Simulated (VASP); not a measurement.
# Al5Co3Ni2 (P4/mmm) in VASP: notebook, part 2 of 2

VASP 6.6.1. Earlier steps stand in the parts before.

**3. Single point, PBE**

Input file INCAR:

```
SYSTEM = Al5Co3Ni2
ALGO = Fast ; EDIFF = 1E-6
ENCUT = 520 ; GGA = PE
ISIF = 2 ; ISMEAR = 0
LASPH = .True. ; LCHARG = .False.
LREAL = .False. ; LWAVE = .False.
NBANDS = 42 ; NELM = 60
PREC = Accurate ; SIGMA = 0.2
```

Input file KPOINTS:

```
k-points
0
Gamma
  8 8 2
  0 0 0
```

Input file POSCAR:

```
Al5Co3Ni2
1.0
    2.8455942558      0.0000000000      0.0000000000
    0.0000000000      2.8455942558      0.0000000000
    0.0000000000      0.0000000000     14.5829759201
Al Co Ni
5 3 2
Direct
    0.0000000000      0.0000000000      0.5985542342
    0.0000000000      0.0000000000      0.4014457658
    1.0000000000      0.0000000000      0.2040218952
    0.0000000000      0.0000000000      0.0000000000
    1.0000000000      1.0000000000      0.7959781048
    0.5000000000      0.5000000000      0.5000000000
    0.5000000000      0.5000000000      0.3030737362
    0.5000000000      0.5000000000      0.6969262638
    0.5000000000      0.5000000000      0.1029697602
    0.5000000000      0.5000000000      0.8970302398
```

Potentials or basis: VASP PAW PBE potentials, release 64 (Al, Co, Ni).

Run with:

```console
$ cat potpaw_PBE.64/Al/POTCAR potpaw_PBE.64/Co/POTCAR potpaw_PBE.64/Ni/POTCAR > POTCAR
$ mpirun -np 1 vasp_std > vasp.out
```

OUTCAR:

```text
SYSTEM = Al5Co3Ni2
   EDIFF = 1E-6
   ENCUT = 520
   GGA = PE
   ISIF = 2
   ISMEAR = 0
   LASPH = .True.
   LREAL = .False.
   NELM = 60
   PREC = Accurate

 ion  position               nearest neighbor table
   1  0.000  0.000  0.599-   8 2.47   8 2.47   8 2.47   8 2.47   6 2.47   6 2.47   6 2.47   6 2.47
                             2 2.87   5 2.88
   2  0.000  0.000  0.401-   7 2.47   7 2.47   7 2.47   7 2.47   6 2.47   6 2.47   6 2.47   6 2.47
                             1 2.87   3 2.88
   3  0.000  0.000  0.204-   7 2.48   7 2.48   7 2.48   7 2.48   9 2.49   9 2.49   9 2.49   9 2.49
                             2 2.88   4 2.98
   4  0.000  0.000  0.000-   9 2.51  10 2.51   9 2.51  10 2.51   9 2.51  10 2.51   9 2.51  10 2.51
                             3 2.98   5 2.98
   5  0.000  0.000  0.796-   8 2.48   8 2.48   8 2.48   8 2.48  10 2.49  10 2.49  10 2.49  10 2.49
                             1 2.88   4 2.98
   6  0.500  0.500  0.500-   1 2.47   2 2.47   1 2.47   2 2.47   1 2.47   2 2.47   1 2.47   2 2.47
                             7 2.87   8 2.87
   7  0.500  0.500  0.303-   2 2.47   2 2.47   2 2.47   2 2.47   3 2.48   3 2.48   3 2.48   3 2.48
                             6 2.87   9 2.92
   8  0.500  0.500  0.697-   1 2.47   1 2.47   1 2.47   1 2.47   5 2.48   5 2.48   5 2.48   5 2.48
                             6 2.87  10 2.92
   9  0.500  0.500  0.103-   3 2.49   3 2.49   3 2.49   3 2.49   4 2.51   4 2.51   4 2.51   4 2.51
                             7 2.92  10 3.00
  10  0.500  0.500  0.897-   5 2.49   5 2.49   5 2.49   5 2.49   4 2.51   4 2.51   4 2.51   4 2.51
                             8 2.92   9 3.00

  LATTYP: Found a simple tetragonal cell.
 ALAT       =     2.8455942558
 C/A-ratio  =     5.1247558890

  Lattice vectors:

 A1 = (   2.8455942558,   0.0000000000,   0.0000000000)
 A2 = (   0.0000000000,   2.8455942558,   0.0000000000)
 A3 = (   0.0000000000,   0.0000000000,  14.5829759201)

Analysis of symmetry for initial positions (statically):
=====================================================================
 Subroutine PRICEL returns:
 Original cell was already a primitive cell.

 Routine SETGRP: Setting up the symmetry group for a
 simple tetragonal supercell.

 Subroutine GETGRP returns: Found 16 space group operations
 (whereof 16 operations were pure point group operations)
 out of a pool of 16 trial point group operations.

The static configuration has the point symmetry D_4h.

Analysis of symmetry for dynamics (positions and initial velocities):
=====================================================================
 Subroutine PRICEL returns:
 Original cell was already a primitive cell.

 Routine SETGRP: Setting up the symmetry group for a
 simple tetragonal supercell.

 Subroutine GETGRP returns: Found 16 space group operations
 (whereof 16 operations were pure point group operations)
 out of a pool of 16 trial point group operations.

The dynamic configuration has the point symmetry D_4h.

 Subroutine INISYM returns: Found 16 space group operations
 (whereof 16 operations are pure point group operations),
 and found     1 'primitive' translations

----------------------------------------------------------------------------------------

[... 91 lines left out ...]
   number of dos      NEDOS =    301   number of ions     NIONS =     10
   total plane-waves  NPLWV =  62208
   dimension x,y,z NGX =    24 NGY =   24 NGZ =  108
   dimension x,y,z NGXF=    48 NGYF=   48 NGZF=  216
   ions per type =               5   3   2
   NGX,Y,Z   is equivalent  to a cutoff of  14.02, 14.02, 12.31 a.u.
   NGXF,Y,Z  is equivalent  to a cutoff of  28.04, 28.04, 24.62 a.u.
 SYSTEM =  Al5Co3Ni2
   PREC   = accura    normal or accurate (medium, high low for compatibility)
   ISTART =      0    job   : 0-new  1-cont  2-samecut
   ICHARG =      2    charge: 1-file 2-atom 10-const
   ISPIN  =      1    spin polarized calculation?
   LNONCOLLINEAR =      F non collinear calculations
   LSORBIT =      F    spin-orbit coupling
   LASPH  =      T    aspherical Exc in radial PAW
   ENCUT  =  520.0 eV  38.22 Ry    6.18 a.u.   5.29  5.29 27.11*2*pi/ulx,y,z
   NELM   =     60;   NELMIN=  2; NELMDL= -5     # of ELM steps
   EDIFF  = 0.1E-05   stopping-criterion for ELM
   LREAL  =      F    real-space projection
   EDIFFG = 0.1E-04   stopping-criterion for IOM
   NSW    =      0    number of steps for IOM
   IBRION =     -1    ionic relax: 0-MD 1-quasi-New 2-CG
   NFREE  =      0    steps in history (QN), initial steepest desc. (CG)
   ISIF   =      2    stress and relaxation
   ISYM   =      2    0-nonsym 1-usesym 2-fastsym
   POTIM  = 0.5000    time-step for ionic-motion
   TEBEG  =    0.0;   TEEND  =   0.0 temperature during run
   PSTRESS=    0.0 pullay stress
   NELECT =      62.0000    total number of electrons
   NUPDOWN=      -1.0000    fix difference up-down
   EMIN   =  10.00;   EMAX   =-10.00  energy-range for DOS
   EFERMI =   0.00;   METHOD = LEGACY
   ISMEAR =     0;   SIGMA  =   0.20  broadening in eV -4-tet -1-fermi 0-gaus
   EFERMI_NEDOS =   21; number of points for ismear=-14 and -15
   IALGO  =     68    algorithm
   IMIX   =      4    mixing-type and parameters
     AMIX     =   0.40;   BMIX     =  1.00
     AMIX_MAG =   1.60;   BMIX_MAG =  1.00
  volume/ion in A,a.u.               =      11.81        79.69
  Fermi-wavevector in a.u.,A,eV,Ry     =   1.320712  2.495783 23.732362  1.744279
  Thomas-Fermi vector in A             =   2.450518
   LORBIT       =      0    0 simple, 1 ext, 2 COOP (PROOUT), +10 PAW based schemes
   GGA     = PE    functional components
   LHFCALC =     F    Hartree Fock is set to
   AEXX    =    0.0000 exact exchange contribution
   IVDW    =     0    specifies the selected vdW correction
   LEPSILON=     F    determine dielectric tensor
   LRPA    =     F    only Hartree local field effects (RPA)
 non-spin polarized calculation
 RMM-DIIS sequential band-by-band and
 Gauss-broadening in eV      SIGMA  =   0.20
  energy-cutoff  :      520.00
  volume of cell :      118.08
 maximum number of plane-waves:      3216
 NGX is ok and might be reduce to    24
   NGX = 11   NGY = 11   NGZ = 55

 number of electron      61.9999989 magnetization

 Free energy of the ion-electron system (eV)
  ---------------------------------------------------
  ext. energy  EPLUGINS =         0.00000000
  ---------------------------------------------------
  free energy    TOTEN  =       -57.02142446 eV

  energy without entropy =      -56.91216844  energy(sigma->0) =      -56.96679645

 E-fermi :  10.2179     XC(G=0): -12.1433

 val. band max:       10.2109153126   @ k =   0.5000   0.3750   0.5000
 cond. band min:      10.2210433006   @ k =   0.5000   0.3750   0.0000
 fundamental gap:      0.0101279880
 Fermi energy:        10.2178796590

 k-point     1 :       0.0000    0.0000    0.0000
  band No.  band energies     occupation
      1      -0.7947      2.00000
      2      -0.0802      2.00000
      3      -0.0746      2.00000
      4       1.9654      2.00000
      5       1.9786      2.00000
      6       4.9113      2.00000
[... 1069 lines left out ...]
     41      14.8187      0.00000
     42      17.3780      0.00000

 [... further k-points ...]

------------------------ aborting loop because EDIFF is reached ----------------------------------------

  FORCE on cell =-STRESS in cart. coord.  units (eV):
  Direction    XX          YY          ZZ          XY          YZ          ZX
  --------------------------------------------------------------------------------------
  -------------------------------------------------------------------------------------
  Total        0.1272359      0.1272359      0.0883473      0.0000000      0.0000000     -0.0000000
  in kB        1.7263473      1.7263473      1.1987037      0.0000000      0.0000000     -0.0000000
  external PRESSURE =       1.5504661 kB  Pullay stress =       0.0000000 kB

 VOLUME and BASIS-vectors are now :
 -----------------------------------------------------------------------------
  energy-cutoff  :      520.00
  volume of cell :      118.08
      direct lattice vectors                 reciprocal lattice vectors
     2.845594256  0.000000000  0.000000000     0.351420445  0.000000000  0.000000000
     0.000000000  2.845594256  0.000000000     0.000000000  0.351420445  0.000000000
     0.000000000  0.000000000 14.582975920     0.000000000  0.000000000  0.068573109

 POSITION                                       TOTAL-FORCE (eV/Angst)
 -----------------------------------------------------------------------------------
      0.00000      0.00000      8.72870         0.000000      0.000000      0.013022
      0.00000      0.00000      5.85427         0.000000      0.000000     -0.013022
      0.00000      0.00000      2.97525         0.000000      0.000000      0.006758
      0.00000      0.00000      0.00000         0.000000      0.000000     -0.000000
      0.00000      0.00000     11.60773         0.000000      0.000000     -0.006758
      1.42280      1.42280      7.29149         0.000000      0.000000     -0.000000
      1.42280      1.42280      4.41972         0.000000      0.000000      0.007319
      1.42280      1.42280     10.16326         0.000000      0.000000     -0.007319
      1.42280      1.42280      1.50161        -0.000000     -0.000000     -0.001761
      1.42280      1.42280     13.08137         0.000000     -0.000000      0.001761
 -----------------------------------------------------------------------------------
    total drift:                                0.000000     -0.000000      0.000000

  FREE ENERGIE OF THE ION-ELECTRON SYSTEM (eV)
  ---------------------------------------------------
  free  energy   TOTEN  =       -57.0214244606 eV

  energy  without entropy=      -56.9121684449  energy(sigma->0) =      -56.96679645
```

It took 8.4 min on 1 thread of Intel Xeon 8259CL, shared host; peak memory 0.32 GiB.

Results:

| Item | Value |
| --- | --- |
| Free energy | -57.0214 eV |
| Pressure | 0.2 GPa |
| Largest force | 0.013 eV/Å |
| Band gap on the k mesh | zero (bands 31 and 32 overlap by 1.10 eV) |

Forces on the atoms (eV/Å):
```
Al   0.000  0.000  0.013
Al   0.000  0.000 -0.013
Al   0.000  0.000  0.007
Al   0.000  0.000  0.000
Al   0.000  0.000 -0.007
Co   0.000  0.000  0.000
Co   0.000  0.000  0.007
Co   0.000  0.000 -0.007
Ni   0.000  0.000 -0.002
Ni   0.000  0.000  0.002
```

Caveat: the run has no spin polarisation.
